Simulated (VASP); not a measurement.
# Be7WO8 (a cell with a defect) in VASP: single point with PBEsol+D4

Aim: the single point of Be7WO8 (a cell with a defect) with PBEsol+D4.

All numbers are computed with VASP 6.6.1; they aren't measurements. Logs are shortened: lines on timing, memory, paths and dates and some standing lists are left out, and cuts for length are marked.

## 1. The cell of the first run

The cell holds a defect, 16 atoms: a = 5.386 Å, b = 4.664 Å, c = 4.373 Å, α = 90.00°, β = 90.00°, γ = 90.00°.

## 2. Single point, PBEsol+D4

INCAR

```
SYSTEM = Be7WO8
PREC = Accurate
ENCUT = 520
EDIFF = 1E-6
ISMEAR = -1
SIGMA = 0.05
LREAL = .FALSE.
LASPH = .TRUE.
NELM = 120
ALGO = Normal
ISIF = 2
LWAVE = .FALSE.
LCHARG = .FALSE.
GGA = PS
IVDW = 13
NELECT = 74.0
NBANDS = 52
GGA_COMPAT = .FALSE.
```

KPOINTS

```
Automatic mesh
0
Gamma
  2 2 2
  0.5 0.5 0.5
```

POSCAR

```
Be7WO8
1.0
    5.3856950000      0.0000000000      0.0000000000
    0.0000000000      4.6641490000      0.0000000000
    0.0000000000      0.0000000000      4.3728290000
Be W O
7 1 8
Direct
    0.2604620000      0.1813670000      0.4950660000
    0.0043680000      0.6657730000      0.4883110000
    0.7577210000      0.1766670000      0.5134810000
    0.9983160000      0.3419840000      0.9854260000
    0.5011110000      0.3277590000      0.9710410000
    0.2682190000      0.8199190000      0.9954980000
    0.7341310000      0.8464150000      0.0110430000
    0.5157460000      0.6509950000      0.5058580000
    0.0032530000      0.3223780000      0.3574160000
    0.5071880000      0.3133550000      0.3994220000
    0.2591070000      0.8344810000      0.3784550000
    0.7377950000      0.8239220000      0.3302830000
    0.2458060000      0.1639840000      0.8781900000
    0.0198050000      0.7057720000      0.8807810000
    0.7367940000      0.1367470000      0.8578240000
    0.5017530000      0.6445010000      0.8688870000
```

Potentials or basis: VASP PAW PBE potentials, release 64 (Be, W_sv, O).

The run is started by

```sh
$ cat potpaw_PBE.64/Be/POTCAR potpaw_PBE.64/W_sv/POTCAR potpaw_PBE.64/O/POTCAR > POTCAR
$ mpirun -np 1 vasp_std > vasp.out
```

OUTCAR:

```text
SYSTEM = Be7WO8
   PREC = Accurate
   ENCUT = 520
   EDIFF = 1E-6
   ISMEAR = -1
   LREAL = .FALSE.
   LASPH = .TRUE.
   NELM = 120
   ISIF = 2
   GGA = PS
   IVDW = 13
   NELECT = 74.0

 ion  position               nearest neighbor table
   1  0.260  0.181  0.495-  10 1.52   9 1.65  13 1.68  11 1.70   8 2.59   8 2.83
   2  0.004  0.666  0.488-  11 1.65   9 1.70  14 1.73  12 1.76   8 2.63   8 2.76
   3  0.758  0.177  0.513-  15 1.52  10 1.57   9 1.64  12 1.83   8 2.57   8 2.78
   4  0.998  0.342  0.985-   9 1.63  13 1.64  14 1.76  15 1.79
   5  0.501  0.328  0.971-  16 1.54  13 1.62  15 1.63  10 1.87   8 2.53   8 2.78
   6  0.268  0.820  0.995-  14 1.52  16 1.60  11 1.68  13 1.69   8 2.64   8 2.72
   7  0.734  0.846  0.011-  12 1.40  15 1.51  16 1.69  14 1.77   8 2.63   8 2.66
   8  0.516  0.651  0.506-  16 1.59  12 1.63  10 1.64  11 1.72   5 2.53   3 2.57   1 2.59   7 2.63
                             2 2.63   6 2.64   7 2.66   6 2.72   2 2.76   3 2.78   5 2.78   1 2.83
   9  0.003  0.322  0.357-   4 1.63   3 1.64   1 1.65   2 1.70
  10  0.507  0.313  0.399-   1 1.52   3 1.57   8 1.64   5 1.87
  11  0.259  0.834  0.378-   2 1.65   6 1.68   1 1.70   8 1.72
  12  0.738  0.824  0.330-   7 1.40   8 1.63   2 1.76   3 1.83
  13  0.246  0.164  0.878-   5 1.62   4 1.64   1 1.68   6 1.69
  14  0.020  0.706  0.881-   6 1.52   2 1.73   4 1.76   7 1.77
  15  0.737  0.137  0.858-   7 1.51   3 1.52   5 1.63   4 1.79
  16  0.502  0.645  0.869-   5 1.54   8 1.59   6 1.60   7 1.69

  LATTYP: Found a simple orthorhombic cell.
 ALAT       =     4.3728290000
 B/A-ratio  =     1.0666204876
 C/A-ratio  =     1.2316271686

  Lattice vectors:

 A1 = (   0.0000000000,   0.0000000000,  -4.3728290000)
 A2 = (   0.0000000000,   4.6641490000,   0.0000000000)
 A3 = (   5.3856950000,   0.0000000000,   0.0000000000)

Analysis of symmetry for initial positions (statically):
=====================================================================
 Subroutine PRICEL returns:
 Original cell was already a primitive cell.

 Routine SETGRP: Setting up the symmetry group for a
 simple orthorhombic supercell.

 Subroutine GETGRP returns: Found  1 space group operations
 (whereof  1 operations were pure point group operations)
 out of a pool of  8 trial point group operations.

The static configuration has the point symmetry C_1 .

Analysis of symmetry for dynamics (positions and initial velocities):
=====================================================================
 Subroutine PRICEL returns:
 Original cell was already a primitive cell.

 Routine SETGRP: Setting up the symmetry group for a
 simple orthorhombic supercell.

[... 119 lines left out ...]
   POTIM  = 0.5000    time-step for ionic-motion
   TEBEG  =    0.0;   TEEND  =   0.0 temperature during run
   PSTRESS=    0.0 pullay stress
   NELECT =      74.0000    total number of electrons
   NUPDOWN=      -1.0000    fix difference up-down
   EMIN   =  10.00;   EMAX   =-10.00  energy-range for DOS
   EFERMI =   0.00;   METHOD = LEGACY
   ISMEAR =    -1;   SIGMA  =   0.05  broadening in eV -4-tet -1-fermi 0-gaus
   EFERMI_NEDOS =   21; number of points for ismear=-14 and -15
   IALGO  =     38    algorithm
   IMIX   =      4    mixing-type and parameters
     AMIX     =   0.40;   BMIX     =  1.00
     AMIX_MAG =   1.60;   BMIX_MAG =  1.00
  volume/ion in A,a.u.               =       6.87        46.33
  Fermi-wavevector in a.u.,A,eV,Ry     =   1.435136  2.712015 28.022784  2.059617
  Thomas-Fermi vector in A             =   2.554468
   LORBIT       =      0    0 simple, 1 ext, 2 COOP (PROOUT), +10 PAW based schemes
   GGA     = PS    functional components
   LHFCALC =     F    Hartree Fock is set to
   AEXX    =    0.0000 exact exchange contribution
   IVDW    =    13    specifies the selected vdW correction
   LEPSILON=     F    determine dielectric tensor
   LRPA    =     F    only Hartree local field effects (RPA)
 non-spin polarized calculation
  energy-cutoff  :      520.00
  volume of cell :      109.84
 maximum number of plane-waves:      2960
   NGX = 21   NGY = 17   NGZ = 17

 number of electron      74.0000004 magnetization

 Free energy of the ion-electron system (eV)
  ---------------------------------------------------
  ext. energy  EPLUGINS =         0.00000000
  ---------------------------------------------------
  free energy    TOTEN  =      -124.94901717 eV

  energy without entropy =     -124.85681093  energy(sigma->0) =     -124.90291405

 E-fermi :  10.5589     XC(G=0): -11.9684

 val. band max:       10.5148368875   @ k =  -0.2500  -0.2500   0.2500
 cond. band min:      10.6105735888   @ k =  -0.2500  -0.2500   0.2500
 fundamental gap:      0.0957367012
 Fermi energy:        10.5588740805

 k-point     1 :       0.2500    0.2500    0.2500
  band No.  band energies     occupation
      1     -65.9357      2.00000
      2     -32.1080      2.00000
      3     -31.4783      2.00000
      4     -30.7811      2.00000
      5     -14.8058      2.00000
      6     -13.6786      2.00000
[... 197 lines left out ...]
     48      16.7658      0.00000
     49      17.2526      0.00000
 [bands above 49 left out]

------------------------ aborting loop because EDIFF is reached ----------------------------------------

  DFT-D4 for vdW energy calculation

  Edisp (eV):   -1.84585

  FORCE on cell =-STRESS in cart. coord.  units (eV):
  Direction    XX          YY          ZZ          XY          YZ          ZX
  --------------------------------------------------------------------------------------
  -------------------------------------------------------------------------------------
  Total      15.05102    26.17642    38.66070     2.46801    -6.78150    -7.51627
  in kB     219.53307   381.80727   563.90194    35.99822   -98.91438  -109.63171
  external pressure =      388.41 kB  Pullay stress =        0.00 kB

 VOLUME and BASIS-vectors are now :
 -----------------------------------------------------------------------------
  energy-cutoff  :      520.00
  volume of cell :      109.84
      direct lattice vectors                 reciprocal lattice vectors
     5.385695000  0.000000000  0.000000000     0.185677057  0.000000000  0.000000000
     0.000000000  4.664149000  0.000000000     0.000000000  0.214401384  0.000000000
     0.000000000  0.000000000  4.372829000     0.000000000  0.000000000  0.228684909

 POSITION                                       TOTAL-FORCE (eV/Angst)
 -----------------------------------------------------------------------------------
      1.40277      0.84592      2.16484        -3.261632     -1.572969      0.713115
      0.02352      3.10526      2.13530         0.377210     -0.120049      0.649425
      4.08085      0.82400      2.24536         2.382469     -1.196086     -1.195001
      5.37663      1.59506      4.30910         0.563129     -0.225608      0.027230
      2.69883      1.52872      4.24620        -0.801824     -3.269562      1.074658
      1.44455      3.82422      4.35314        -2.488800      2.361965      0.393459
[... 8 lines left out ...]
      3.96815      0.63781      3.75112        -0.124439      2.812880      0.749620
      2.70229      3.00605      3.79949        -1.124240      0.319990     21.639798
 -----------------------------------------------------------------------------------
    total drift:                               -0.000646     -0.000164     -0.000376

  FREE ENERGIE OF THE ION-ELECTRON SYSTEM (eV)
  ---------------------------------------------------
  free  energy   TOTEN  =      -126.7948698286 eV

  energy  without entropy=     -126.7026635848  energy(sigma->0) =     -126.74876671
```

Wall time 39 s (1 thread of Intel Xeon 8481C, shared host); peak memory 0.22 GiB.

What came out:

* Free energy: -126.7949 eV
* Largest force: 21.671 eV/Å
* Dispersion energy per atom: -0.115 eV

Forces in eV/Å, atoms in the order of the input:
```
Be   -3.262  -1.573   0.713
Be    0.377  -0.120   0.649
Be    2.382  -1.196  -1.195
Be    0.563  -0.226   0.027
Be   -0.802  -3.270   1.075
Be   -2.489   2.362   0.393
Be    3.128  -0.364  -4.766
W    -2.229   2.299  -5.643
O    -0.585   1.217   1.053
O     0.955 -14.087  -6.301
O    -8.025   6.230  -3.430
O    12.139   8.187  -3.110
O     1.452   0.519  -0.583
O    -2.358  -3.112  -1.274
O    -0.124   2.813   0.750
O    -1.124   0.320  21.640
```

Caveat: the k points lie up to 0.72 Å⁻¹ apart; the cell carries a net charge on a neutralising background, which shifts energy and pressure; the cell is charged against a uniform background, so pressure and absolute levels hang on convention; the PAW data sets were made with another functional, which shifts forces and pressure a little; spin-orbit coupling is left out, which moves the levels of the heavy elements.
